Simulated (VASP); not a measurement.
Set up this calculation in VASP 6.6.1, as the native input.

- Task: relaxation of cell and atoms
- Functional: PBE
- Potentials or basis: VASP PAW PBE potentials, release 64 (Pd)
- Cutoff: 500 eV
- k mesh: 18 × 18 × 18
- Occupations: gaussian, width 0.1 eV
- Spin: no spin polarisation
- Dipole correction: no
- Further INCAR settings: ALGO = Normal; EDIFF = 1e-07; IBRION = 2; EDIFFG = -0.002; NSW = 100; ISIF = 3

The structure of Pd lies in POSCAR:

```
Pd
1.0
    0.0000000000      1.9741749772      1.9741749772
    1.9741749772      0.0000000000      1.9741749772
    1.9741749772      1.9741749772      0.0000000000
Pd
1
Direct
    0.0000000000      0.0000000000      0.0000000000
```

The input as run:

INCAR

```
SYSTEM = Pd
PREC = Accurate
ENCUT = 500
EDIFF = 1E-7
ISMEAR = 0
SIGMA = 0.1
LREAL = .FALSE.
LASPH = .TRUE.
NELM = 120
ALGO = Normal
ISIF = 3
LWAVE = .FALSE.
LCHARG = .FALSE.
GGA = PE
IBRION = 2
NSW = 100
EDIFFG = -0.002
GGA_COMPAT = .FALSE.
NELMIN = 4
```

KPOINTS

```
Automatic mesh
0
G
  18 18 18
  0 0 0
```

Potentials or basis: VASP PAW PBE potentials, release 64 (Pd).

Launch:

```bash
$ cat potpaw_PBE.64/Pd/POTCAR > POTCAR
$ mpirun -np 1 vasp_std > vasp.out
```

Results of the run:

The relaxed volume is 15.29 Å³/atom. The relaxed cell is a = 2.786 Å, b = 2.786 Å, c = 2.786 Å, α = 60.00°, β = 60.00°, γ = 60.00°, the space group after relaxing (to 0.1 Å) is Fm-3m (No. 225) and the energy gained by relaxing is 0.3 meV/atom. The ionic steps are 3, the pressure after relaxing is 0.0 GPa and the band gap on the k mesh is zero (bands 5 and 6 overlap by 1.49 eV).

Run time: 37 s on 1 thread of Intel Xeon 8481C (shared host), peak memory 0.15 GiB.
